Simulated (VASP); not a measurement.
# Si7GeO15 (a cell with a defect) (vacancy hop of O beside Ge) in VASP: notebook

The runs below take Si7GeO15 (a cell with a defect) (vacancy hop of O beside Ge) through single point, with PBE.

All numbers are computed with VASP 6.6.1; they aren't measurements. Logs are shortened: lines on timing, memory, paths and dates and some standing lists are left out, and cuts for length are marked.

### 1 The cell of the first run

The cell holds a defect, 23 atoms: a = 8.726 Å, b = 8.726 Å, c = 7.186 Å, α = 65.69°, β = 65.69°, γ = 48.63°.

### 2 Single point, PBE

INCAR reads:

```
SYSTEM = Si7GeO15
PREC = Accurate
ENCUT = 520
EDIFF = 1E-6
ISMEAR = -1
SIGMA = 0.01
LREAL = .False.
LASPH = .True.
NELM = 120
ALGO = Normal
ISIF = 2
LWAVE = .False.
LCHARG = .False.
GGA = PE
NBANDS = 83
GGA_COMPAT = .False.
```

KPOINTS reads:

```
regular mesh
0
Gamma
  1 1 1
  0 0 0
```

POSCAR reads:

```
Si7GeO15
1.0
    0.0000000000      5.0813926900      7.0944098900
    5.0813926900      0.0000000000      7.0944098900
    5.0813926900      5.0813926900      0.0000000000
Si Ge O
7 1 15
Direct
    0.2754247988      0.2220075535      0.5174281149
    0.7682067634      0.7416211385      1.0001054982
    0.1355606020      0.6145068571      0.1451579111
    0.6305691734      0.1383019638      0.6519447746
    0.3604819977      0.8886582603      0.3430398945
    0.8551475865      0.4040694786      0.8351041858
   -0.0272581345      0.0450883702      0.2237292717
    0.4979945658      0.4746037344      0.7060599864
    0.0734867427      0.2493808439      0.6919449484
    0.5558859780      0.7778607532      0.1569624911
    1.0726683860      0.8331997848      0.1587912515
    0.4344964617      0.1626825941      0.6408744717
    0.9309340688      0.6482674678      1.1370472192
    0.1501712829      1.0457690605      0.2462233913
    0.6680194141      0.5149312654      0.7220042331
   -0.1637424785      0.2552715852      0.0606591247
    0.3473207311      0.7088306777      0.5287743223
    0.3824802755      0.0306304758      0.4104983911
    0.8562520334      0.5833120965      0.8572118792
    0.3180619912      0.5240854308      0.9476144468
    0.8105728452      0.0670481404      0.4474708428
    0.2148647637      0.4409669506      0.3555235485
    0.7226277505      0.9664225279      0.8567158448
```

Potentials or basis: VASP PAW PBE potentials, release 64 (Si, Ge_d, O).

Started as:

```bash
$ cat potpaw_PBE.64/Si/POTCAR potpaw_PBE.64/Ge_d/POTCAR potpaw_PBE.64/O/POTCAR > POTCAR
$ mpirun -np 1 vasp_gam > vasp.out
```

OUTCAR:

```text
SYSTEM = Si7GeO15
   PREC = Accurate
   ENCUT = 520
   EDIFF = 1E-6
   ISMEAR = -1
   LREAL = .False.
   LASPH = .True.
   NELM = 120
   ISIF = 2
   GGA = PE

 ion  position               nearest neighbor table
   1  0.275  0.222  0.517-   9 1.61  22 1.62  18 1.63  12 1.63   6 3.09
   2  0.768  0.742  0.000-  10 1.61  13 1.62  19 1.63  23 1.65   4 3.09   3 3.11   5 3.12   6 3.14

   3  0.136  0.615  0.145-  20 1.60  22 1.63  13 1.63  11 1.64   2 3.11
   4  0.631  0.138  0.652-  21 1.60  12 1.61  23 1.62   8 2.49   2 3.09
   5  0.360  0.889  0.343-  10 1.62  17 1.63  14 1.63  18 1.64   7 3.06   2 3.12
   6  0.855  0.404  0.835-  15 1.62   9 1.62  16 1.63  19 1.64   7 3.09   1 3.09   2 3.14
   7  0.973  0.045  0.224-  11 1.63  14 1.63  21 1.63  16 1.63   5 3.06   6 3.09
   8  0.498  0.475  0.706-  20 1.77  15 1.79  17 1.79   4 2.49
   9  0.073  0.249  0.692-   1 1.61   6 1.62
  10  0.556  0.778  0.157-   2 1.61   5 1.62
  11  0.073  0.833  0.159-   7 1.63   3 1.64
  12  0.434  0.163  0.641-   4 1.61   1 1.63
  13  0.931  0.648  0.137-   2 1.62   3 1.63
  14  0.150  0.046  0.246-   7 1.63   5 1.63
  15  0.668  0.515  0.722-   6 1.62   8 1.79
  16  0.836  0.255  0.061-   7 1.63   6 1.63
  17  0.347  0.709  0.529-   5 1.63   8 1.79
  18  0.382  0.031  0.410-   1 1.63   5 1.64
  19  0.856  0.583  0.857-   2 1.63   6 1.64
  20  0.318  0.524  0.948-   3 1.60   8 1.77
  21  0.811  0.067  0.447-   4 1.60   7 1.63
  22  0.215  0.441  0.356-   1 1.62   3 1.63
  23  0.723  0.966  0.857-   4 1.62   2 1.65

  LATTYP: Found a body centered tetragonal cell.
 ALAT       =     7.1861744579
 C/A-ratio  =     1.9744608015

  Lattice vectors:

 A1 = (  -5.0813926900,   0.0000000000,   7.0944098900)
 A2 = (   5.0813926900,   0.0000000000,   7.0944098900)
 A3 = (   0.0000000000,   5.0813926900,  -7.0944098900)

Analysis of symmetry for initial positions (statically):
=====================================================================
 Subroutine PRICEL returns:
 Original cell was already a primitive cell.

 Routine SETGRP: Setting up the symmetry group for a
 body centered tetragonal supercell.

 Subroutine GETGRP returns: Found  1 space group operations
 (whereof  1 operations were pure point group operations)
 out of a pool of 16 trial point group operations.

The static configuration has the point symmetry C_1 .

Analysis of symmetry for dynamics (positions and initial velocities):
=====================================================================
 Subroutine PRICEL returns:
 Original cell was already a primitive cell.

 Routine SETGRP: Setting up the symmetry group for a
 body centered tetragonal supercell.

 Subroutine GETGRP returns: Found  1 space group operations
 (whereof  1 operations were pure point group operations)
 out of a pool of 16 trial point group operations.

The dynamic configuration has the point symmetry C_1 .

 Subroutine INISYM returns: Found  1 space group operations
 (whereof  1 operations are pure point group operations),
 and found     1 'primitive' translations

----------------------------------------------------------------------------------------

                                     Primitive cell

  volume of cell :     366.3632

  direct lattice vectors                    reciprocal lattice vectors
     0.000000000  5.081392690  7.094409890    -0.098398221  0.098398221  0.070478025
     5.081392690  0.000000000  7.094409890     0.098398221 -0.098398221  0.070478025
     5.081392690  5.081392690  0.000000000     0.098398221  0.098398221 -0.070478025

  length of vectors
     8.726465685  8.726465685  7.186174458     0.155985806  0.155985806  0.155985806

  position of ions in fractional coordinates (direct lattice)
     0.275424799  0.222007553  0.517428115
     0.768206763  0.741621139  0.000105498
     0.135560602  0.614506857  0.145157911
     0.630569173  0.138301964  0.651944775
     0.360481998  0.888658260  0.343039895
     0.855147587  0.404069479  0.835104186
[... 15 lines left out ...]
     0.214864764  0.440966951  0.355523549
     0.722627751  0.966422528  0.856715845

  ion indices of the primitive-cell ions
   primitive index   ion index
                 1           1
                 2           2
                 3           3
                 4           4
                 5           5
                 6           6
[... 15 lines left out ...]
                22          22
                23          23

----------------------------------------------------------------------------------------

 KPOINTS: regular mesh

Automatic generation of k-mesh.
 Grid dimensions read from file:
 generate k-points for:    1    1    1

 Generating k-lattice:

  Cartesian coordinates                     Fractional coordinates (reciprocal lattice)
    -0.098398221  0.098398221  0.070478025     1.000000000  0.000000000  0.000000000
     0.098398221 -0.098398221  0.070478025     0.000000000  1.000000000  0.000000000
     0.098398221  0.098398221 -0.070478025    -0.000000000 -0.000000000  1.000000000

  Length of vectors
     0.155985806  0.155985806  0.155985806

  Shift w.r.t. Gamma in fractional coordinates (k-lattice)
     0.000000000  0.000000000  0.000000000

 Subroutine IBZKPT returns following result:
 ===========================================

 Found      1 irreducible k-points:

 Following reciprocal coordinates:
            Coordinates               Weight
  0.000000  0.000000  0.000000      1.000000
   k-points           NKPTS =      1   k-points in BZ     NKDIM =      1   number of bands    NBANDS=     83
   number of dos      NEDOS =    301   number of ions     NIONS =     23
   total plane-waves  NPLWV = 264600
   dimension x,y,z NGX =    70 NGY =   70 NGZ =   54
   dimension x,y,z NGXF=   140 NGYF=  140 NGZF=  108
   ions per type =               7   1  15
   NGX,Y,Z   is equivalent  to a cutoff of  13.34, 13.34, 12.49 a.u.
   NGXF,Y,Z  is equivalent  to a cutoff of  26.67, 26.67, 24.98 a.u.
 SYSTEM =  Si7GeO15
   PREC   = accura    normal or accurate (medium, high low for compatibility)
   ISTART =      0    job   : 0-new  1-cont  2-samecut
   ICHARG =      2    charge: 1-file 2-atom 10-const
   ISPIN  =      1    spin polarized calculation?
   LNONCOLLINEAR =      F non collinear calculations
   LSORBIT =      F    spin-orbit coupling
   LASPH  =      T    aspherical Exc in radial PAW
   ENCUT  =  520.0 eV  38.22 Ry    6.18 a.u.  16.23 16.23 13.36*2*pi/ulx,y,z
   NELM   =    120;   NELMIN=  2; NELMDL= -5     # of ELM steps
   EDIFF  = 0.1E-05   stopping-criterion for ELM
   LREAL  =      F    real-space projection
   EDIFFG = 0.1E-04   stopping-criterion for IOM
   NSW    =      0    number of steps for IOM
   IBRION =     -1    ionic relax: 0-MD 1-quasi-New 2-CG
   NFREE  =      0    steps in history (QN), initial steepest desc. (CG)
   ISIF   =      2    stress and relaxation
   ISYM   =      2    0-nonsym 1-usesym 2-fastsym
   POTIM  = 0.5000    time-step for ionic-motion
   TEBEG  =    0.0;   TEEND  =   0.0 temperature during run
   PSTRESS=    0.0 pullay stress
   NELECT =     132.0000    total number of electrons
   NUPDOWN=      -1.0000    fix difference up-down
   EMIN   =  10.00;   EMAX   =-10.00  energy-range for DOS
   EFERMI =   0.00;   METHOD = LEGACY
   ISMEAR =    -1;   SIGMA  =   0.01  broadening in eV -4-tet -1-fermi 0-gaus
   EFERMI_NEDOS =   21; number of points for ismear=-14 and -15
   IALGO  =     38    algorithm
   IMIX   =      4    mixing-type and parameters
     AMIX     =   0.40;   BMIX     =  1.00
     AMIX_MAG =   1.60;   BMIX_MAG =  1.00
  volume/ion in A,a.u.               =      15.93       107.49
  Fermi-wavevector in a.u.,A,eV,Ry     =   1.164919  2.201377 18.463584  1.357035
  Thomas-Fermi vector in A             =   2.301451
   LORBIT       =      0    0 simple, 1 ext, 2 COOP (PROOUT), +10 PAW based schemes
   GGA     = PE    functional components
   LHFCALC =     F    Hartree Fock is set to
   AEXX    =    0.0000 exact exchange contribution
   IVDW    =     0    specifies the selected vdW correction
   LEPSILON=     F    determine dielectric tensor
   LRPA    =     F    only Hartree local field effects (RPA)
 non-spin polarized calculation
  energy-cutoff  :      520.00
  volume of cell :      366.36
 maximum number of plane-waves:      4932
 NGX is ok and might be reduce to    70
   NGX = 33   NGY = 33   NGZ = 27

 number of electron     131.9999996 magnetization

 Free energy of the ion-electron system (eV)
  ---------------------------------------------------
  ext. energy  EPLUGINS =         0.00000000
  ---------------------------------------------------
  free energy    TOTEN  =      -176.52721667 eV

  energy without entropy =     -176.52721667  energy(sigma->0) =     -176.52721667

 E-fermi :  -0.0920     XC(G=0):  -8.0594

 val. band max:       -0.3623731139   @ k =   0.0000   0.0000   0.0000
 cond. band min:       5.3762012285   @ k =   0.0000   0.0000   0.0000
 fundamental gap:      5.7385743424
 Fermi energy:        -0.0919575369

 k-point     1 :       0.0000    0.0000    0.0000
  band No.  band energies     occupation
      1     -23.3309      2.00000
      2     -23.3117      2.00000
      3     -23.0799      2.00000
      4     -23.0722      2.00000
      5     -23.0566      2.00000
      6     -19.6134      2.00000
[... 70 lines left out ...]
     77       8.8343      0.00000
     78       8.9950      0.00000
 [bands above 78 left out]

------------------------ aborting loop because EDIFF is reached ----------------------------------------

  FORCE on cell =-STRESS in cart. coord.  units (eV):
  Direction    XX          YY          ZZ          XY          YZ          ZX
  --------------------------------------------------------------------------------------
  -------------------------------------------------------------------------------------
  Total       -2.8382001      1.8486294     -0.1650552      0.4401196      1.5462911     -7.2861344
  in kB      -12.4120010      8.0844161     -0.7218185      1.9247284      6.7622318    -31.8636827
  external PRESSURE =      -1.6831345 kB  Pullay stress =       0.0000000 kB

 VOLUME and BASIS-vectors are now :
 -----------------------------------------------------------------------------
  energy-cutoff  :      520.00
  volume of cell :      366.36
      direct lattice vectors                 reciprocal lattice vectors
     0.000000000  5.081392690  7.094409890    -0.098398221  0.098398221  0.070478025
     5.081392690  0.000000000  7.094409890     0.098398221 -0.098398221  0.070478025
     5.081392690  5.081392690  0.000000000     0.098398221  0.098398221 -0.070478025

 POSITION                                       TOTAL-FORCE (eV/Angst)
 -----------------------------------------------------------------------------------
      3.75736      4.02880      3.52899        -0.004564      0.020028      0.016196
      3.76900      3.90410     10.71134         0.004561     -0.000447      0.006034
      3.86015      1.42644      5.32129         0.016144      0.006852      0.032978
      4.01555      6.51696      5.45469         0.031176     -0.003435      0.016678
      6.25874      3.57487      8.86191        -0.013825     -0.022138      0.015085
      6.29673      8.58883      8.93340        -0.010698     -0.007748      0.005079
[... 15 lines left out ...]
      4.04728      2.89837      4.65274        -0.035361      0.008364      0.019174
      9.26408      8.02527     11.98281        -0.016479      0.025199     -0.022547
 -----------------------------------------------------------------------------------
    total drift:                               -0.000594      0.000255      0.000485

  FREE ENERGIE OF THE ION-ELECTRON SYSTEM (eV)
  ---------------------------------------------------
  free  energy   TOTEN  =      -176.5272166692 eV

  energy  without entropy=     -176.5272166692  energy(sigma->0) =     -176.52721667
```

Run time: 41 s. Hardware: 1 thread of Intel Xeon 6975P-C (Granite Rapids), shared host; peak memory 0.56 GiB.

What came out:

```
Free energy            : -176.5272 eV
Pressure               : -0.2 GPa
Largest force          : 0.239 eV/Å
Band gap on the k mesh : 5.74 eV
```

Forces on the atoms (eV/Å):
```
Si  -0.005  0.020  0.016
Si   0.005  0.000  0.006
Si   0.016  0.007  0.033
Si   0.031 -0.003  0.017
Si  -0.014 -0.022  0.015
Si  -0.011 -0.008  0.005
Si   0.018 -0.003 -0.028
Ge   0.231 -0.024  0.053
O   -0.003 -0.007  0.006
O    0.006  0.016 -0.003
O    0.018  0.006 -0.057
O    0.003 -0.014 -0.034
O   -0.037  0.018  0.009
O   -0.022  0.012 -0.005
O   -0.014 -0.041 -0.046
O   -0.022 -0.011  0.001
O    0.015  0.064 -0.027
O   -0.016 -0.032  0.014
O   -0.001  0.013 -0.008
O   -0.166  0.000 -0.002
O    0.017 -0.024  0.040
O   -0.035  0.008  0.019
O   -0.016  0.025 -0.023
```

Caveat: the k points lie up to 0.98 Å⁻¹ apart.

### 3 Single point, PBE

INCAR reads:

```
SYSTEM = Si7GeO15
PREC = Accurate
ENCUT = 520
EDIFF = 1E-6
ISMEAR = -1
SIGMA = 0.01
LREAL = .FALSE.
LASPH = .TRUE.
NELM = 120
ALGO = Normal
ISIF = 2
LWAVE = .FALSE.
LCHARG = .FALSE.
GGA = PE
NBANDS = 83
GGA_COMPAT = .FALSE.
```

KPOINTS reads:

```
Automatic mesh
0
G
  1 1 1
  0 0 0
```

POSCAR reads:

```
Si7GeO15
1.0
    0.0000000000      5.0813926900      7.0944098900
    5.0813926900      0.0000000000      7.0944098900
    5.0813926900      5.0813926900      0.0000000000
Si Ge O
7 1 15
Direct
    0.2775628557      0.2290434802      0.4979389093
    0.7783729445      0.7257641389      1.0053949225
    0.1562768905      0.6067421743      0.1241312745
    0.6167840247      0.1288366939      0.6686446754
    0.3566625111      0.8960974982      0.3341268480
    0.8560621477      0.4034765791      0.8252009471
   -0.0405474129      0.0489550184      0.2300295212
    0.3877166444      0.6402869688      0.7933676304
    0.0613824588      0.2741701857      0.6536213249
    0.5630163658      0.7674469350      0.1620561142
    1.0402213745      0.8298522759      0.1988277178
    0.4260503464      0.1506843030      0.6510500342
    0.9536006424      0.6288420377      1.1274589499
    0.1499935961      1.0410996916      0.2342557858
    0.6614225023      0.5260318640      0.7185214280
   -0.1533492918      0.2416038485      0.0423139843
    0.3307908007      0.7352383853      0.5385606290
    0.3841047815      0.0411303045      0.3875614209
    0.8654008382      0.5697761755      0.8624120933
    0.3642715604      0.4291604639      0.9043666641
    0.7791638453      0.1189641314      0.4504783771
    0.2578856130      0.4299996482      0.3263107247
    0.7327045769      0.9508735057      0.8551955308
```

Potentials or basis: VASP PAW PBE potentials, release 64 (Si, Ge_d, O).

Started as:

```bash
$ cat potpaw_PBE.64/Si/POTCAR potpaw_PBE.64/Ge_d/POTCAR potpaw_PBE.64/O/POTCAR > POTCAR
$ mpirun -np 1 vasp_gam > vasp.out
```

It took 44 s on 1 thread of Intel Xeon 6975P-C (Granite Rapids), shared host; peak memory 0.54 GiB.

Results (log left out):

```yaml
Free_energy: -172.7339 eV
Pressure: -1.6 GPa
Largest_force: 0.082 eV/Å
Band_gap_on_the_k_mesh: 2.08 eV
```

Forces in eV/Å, atoms in the order of the input:
```
Si  -0.002  0.044  0.004
Si   0.000  0.020  0.022
Si  -0.009  0.021  0.000
Si   0.048  0.005  0.047
Si  -0.021 -0.028  0.031
Si  -0.021  0.011  0.010
Si   0.051 -0.023 -0.016
Ge  -0.063 -0.026  0.045
O    0.019  0.007  0.002
O    0.012  0.017  0.002
O   -0.010  0.000 -0.001
O   -0.003 -0.053 -0.002
O    0.002 -0.022  0.014
O   -0.014  0.006  0.004
O    0.024 -0.054 -0.042
O   -0.002 -0.006  0.013
O    0.036  0.045 -0.023
O   -0.009 -0.009 -0.008
O   -0.002  0.001 -0.013
O    0.019  0.029 -0.036
O   -0.046  0.008  0.019
O   -0.007  0.003 -0.018
O   -0.002  0.006 -0.055
```

Stress tensor (GPa, compression positive):
```
-5.42 -0.04 -0.68
-0.04  0.73  0.32
-0.68  0.32 -0.19
```

Levels at points of the mesh, in eV from the valence-band top:
```csv
k point,band 63,band 64,band 65,band 66,band 67,band 68,band 69,band 70
"(0.00, 0.00, 0.00)",-1.51,-1.47,-0.97,0.00,2.08,4.04,4.95,5.33
```

Caveat: the k points lie up to 0.98 Å⁻¹ apart.

(Part 1 of 2 ends here.)
